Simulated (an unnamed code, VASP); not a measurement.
SnO in VASP and in the unnamed code

```
CELL_PARAMETERS angstrom
3.82015 0.00030 0.00000
-0.00031 3.82015 0.00000
0.00000 0.00000 22.22608
ATOMIC_POSITIONS crystal
Sn 0.99995 0.99995 0.20246
Sn 0.49995 0.49995 0.30878
Sn 0.62495 0.62495 0.47840
Sn 0.12495 0.12495 0.58472
O 0.99995 0.49995 0.25562
O 0.49995 0.99995 0.25562
O 0.62495 0.12495 0.53156
O 0.12495 0.62495 0.53156
```

Alike in both runs: task single point; functional PBE; dispersion D3(BJ); k mesh 7 × 7 × 1; occupations gaussian, width 0.05 eV; no spin polarisation.

|  | VASP | unnamed code |
| --- | --- | --- |
| version | VASP 6.6.1 | unnamed code |
| potentials or method | VASP PAW PBE potentials, release 64 (Sn_d, O) | scalar-relativistic, plane waves, PAW |
| plane-wave cutoff (eV) | 520 | 420 |
| valence electrons in the cell | 80 | 80 |

The unnamed code gave:

| Quantity | Value |
| --- | --- |
| gap on the k mesh at the Fermi level (eV) | 2.08 |
| least direct gap on the mesh (eV) | 2.34 |
| rms of the force components (eV/Å) | 0.081 |

**Question.** Estimate VASP's values.

**Answer.** gap on the k mesh at the Fermi level (eV): 2.07; least direct gap on the mesh (eV): 2.33; rms of the force components (eV/Å): 0.061.

How long it took:

|  | VASP | unnamed code |
| --- | --- | --- |
| wall time | not given | 30 s |
| run on | 1 core | 2 threads |
| processor | virtual AMD Turin | Arm Neoverse N1 |
| launch command | `mpirun -np 1 vasp_std > vasp.out` | `dft run input.yaml --threads 2 --pin off --max-ram 6144MiB --backend cpu --events-out ev --progress --plain --runs-dir out` |

Each time is that of a single run on a shared host, so it is rough. A time includes anything else that the run computed. The unnamed code was a development build. These times show the scale of the cost.
